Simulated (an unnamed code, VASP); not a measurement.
# BN: VASP beside the unnamed code

```
CELL_PARAMETERS angstrom
0.00000 1.77201 1.77201
1.77201 0.00000 1.77201
1.77201 1.77201 0.00000
ATOMIC_POSITIONS crystal
B 0.00000 0.00000 0.00000
N 0.25000 0.25000 0.25000
```

Change from the starting cell: strained cell.

Alike in both runs: functional LDA; k mesh 10 × 10 × 10; occupations gaussian, width 0.02 eV; no spin polarisation.

The unnamed code relaxed the structure, and its values are those at the end. VASP's run is a single point on that final structure, the one shown.

```csv
,VASP,unnamed code
version,VASP 6.6.1,unnamed code
potentials or method,"VASP PAW LDA potentials, release 64 (B, N)","scalar-relativistic, plane waves, PAW"
plane-wave cutoff (eV),600,420
valence electrons in the cell,8,8
```

```tsv
	VASP	unnamed code	unnamed code less VASP
gap on the k mesh at the Fermi level (eV)	4.41	4.42	+0.013
least direct gap on the mesh (eV)	8.96	8.97	+0.007
pressure (GPa)	14.0	12.8	-1.17
```

The unnamed code warns that its potentials were made for another functional, while VASP's fit it. LDA's correlation is that of Perdew and Zunger in VASP and of Perdew and Wang (1992) in the unnamed code. The unnamed code's warnings: stress scf threshold loose.

Run times:

- unnamed code: 0.38 s of wall time on 4 threads of an Intel Xeon Platinum 8488C (Sapphire Rapids), started by `dft run input.yaml --threads 4 --pin off --max-ram 10240MiB --backend cpu --events-out ev --progress --plain --runs-dir out`.

Each time is that of a single run on a shared host, so it is rough. The unnamed code's time covers its whole relaxation. The unnamed code was a development build. These times show the scale of the cost.
